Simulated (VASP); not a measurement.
Write the native input for VASP 6.6.1 that does the following.

* Task: single point
* Functional: PBE
* Potentials or basis: VASP PAW PBE potentials, release 64 (Hf_pv, B)
* Cutoff: 500 eV
* k mesh: 4 × 4 × 4
* Occupations: gaussian, width 0.2 eV
* Spin: no spin polarisation
* Dipole correction: no
* Further INCAR settings: ALGO = Normal; EDIFF = 1e-06; NBANDS = 34

The structure of Hf4B3 lies in POSCAR:

```
Hf4B3
1.0
    4.9843467744      0.0000000000      0.0000000000
    0.0000000000      4.9843467744      0.0000000000
    0.0000000000      0.0000000000      5.3188878266
Hf B
4 3
Direct
    0.2555565419      0.2555565419      0.2577175403
    0.7444434581      0.7444434581      0.2577175403
    0.7444434581      0.2555565419      0.7422824597
    0.2555565419      0.7444434581      0.7422824597
    0.0000000000      0.0000000000      0.0000000000
    0.0000000000      0.0000000000      0.5000000000
    0.5000000000      0.5000000000      0.0000000000
```

The cell was generated, and may not be a known phase.

These files were run (other wordings do the same):

INCAR

```
  PREC = Accurate
  ENCUT = 500
  EDIFF = 1E-6
  ISMEAR = 0
  SIGMA = 0.2
  LREAL = F
  LASPH = T
  NELM = 120
  ALGO = Normal
  ISIF = 2
  LWAVE = F
  LCHARG = F
  GGA = PE
  NBANDS = 34
  GGA_COMPAT = F
```

KPOINTS

```
regular mesh
0
Gamma
  4 4 4
```

Potentials or basis: VASP PAW PBE potentials, release 64 (Hf_pv, B).

Command:

```console
$ cat potpaw_PBE.64/Hf_pv/POTCAR potpaw_PBE.64/B/POTCAR > POTCAR
$ mpirun -np 1 vasp_std > vasp.out
```

Results of the run:

- Pressure: 0.6 GPa
- Largest force: 0.012 eV/Å
- Band gap on the k mesh: zero (an odd number of electrons rules out a gap without spin polarisation)

Caveat: spin-orbit coupling is left out, which moves the levels of the heavy elements; an odd number of electrons without spin polarisation forces a metal; a magnetic or distorted state may lie lower.

Run time: 37 s on 1 thread of Intel(R) Xeon(R) Processor (Emerald Rapids), with other jobs on the host, peak memory 0.24 GiB.
